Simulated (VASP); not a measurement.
Here is a VASP 6.6.1 calculation.

The input INCAR:

```
SYSTEM = Zn2CdSeS2
ALGO     = Normal         ! electronic algorithm
EDIFF    = 1E-6           ! SCF threshold, eV
ENCUT    = 500            ! plane-wave cutoff, eV
GGA      = PE             ! functional
GGA_COMPAT= .FALSE.      
ISIF     = 2              ! what is computed and relaxed
ISMEAR   = 0              ! smearing method
LASPH    = .TRUE.         ! aspherical terms in the spheres
LCHARG   = .TRUE.         ! write CHGCAR
LELF     = .TRUE.         ! ELF
LREAL    = .FALSE.        ! projectors in reciprocal space
LVHAR    = .TRUE.       
LWAVE    = .FALSE.        ! write WAVECAR
NBANDS   = 66             ! bands
NELM     = 120            ! most SCF steps
PREC     = Accurate       ! precision mode
SIGMA    = 0.1            ! smearing width, eV
```

File KPOINTS:

```
k-points
0
G
  4 4 2
  0 0 0
```

POSCAR

```
Zn2CdSeS2
1.0
    0.0000000000      0.0000000000     -5.7022890403
    1.9952298004     -6.0682269315      2.8511445202
   -7.9809192016      0.0000000000      0.0000000000
Zn Cd Se S
4 2 2 4
Direct
    0.3176423169      0.6487862242      0.6621965561
    0.3176423169      0.6487862242      0.1621965561
    0.6688560927      0.3512137758      0.8378034439
    0.6688560927      0.3512137758      0.3378034439
    0.0195132526      0.0000000000      0.5000000000
    0.0195132526      0.0000000000      0.0000000000
    0.7158840910      1.0000000000      0.7500000000
    0.7158840910      1.0000000000      0.2500000000
    0.4416638673      0.3552234877      0.5888058719
    0.4416638673      0.3552234877      0.0888058719
    0.0864403796      0.6447765123      0.9111941281
    0.0864403796      0.6447765123      0.4111941281
```

Potentials or basis: VASP PAW PBE potentials, release 64 (Zn, Cd, Se, S).

The run is started by

```bash
$ cat potpaw_PBE.64/Zn/POTCAR potpaw_PBE.64/Cd/POTCAR potpaw_PBE.64/Se/POTCAR potpaw_PBE.64/S/POTCAR > POTCAR
$ mpirun -np 1 vasp_std > vasp.out
```

Q: Estimate the largest force.

A: 0.027 eV/Å.

Q: Estimate the band gap on the k mesh.

A: 1.10 eV.

Q: Estimate the pressure.

A: 0.2 GPa.

Forces on the atoms (eV/Å):
```
Zn   0.000 -0.001 -0.009
Zn   0.000 -0.001 -0.009
Zn   0.000  0.001 -0.009
Zn   0.000  0.001 -0.009
Cd   0.000  0.000 -0.008
Cd   0.000  0.000 -0.008
Se   0.000  0.000  0.027
Se   0.000  0.000  0.027
S    0.000 -0.011 -0.001
S    0.000 -0.011 -0.001
S    0.000  0.011 -0.001
S    0.000  0.011 -0.001
```

Time and hardware: the PBE single point behind this (12 atoms in its input) took 7.7 min (wall time) on one MPI rank of virtual AMD Turin. The host was shared, so the time is rough.
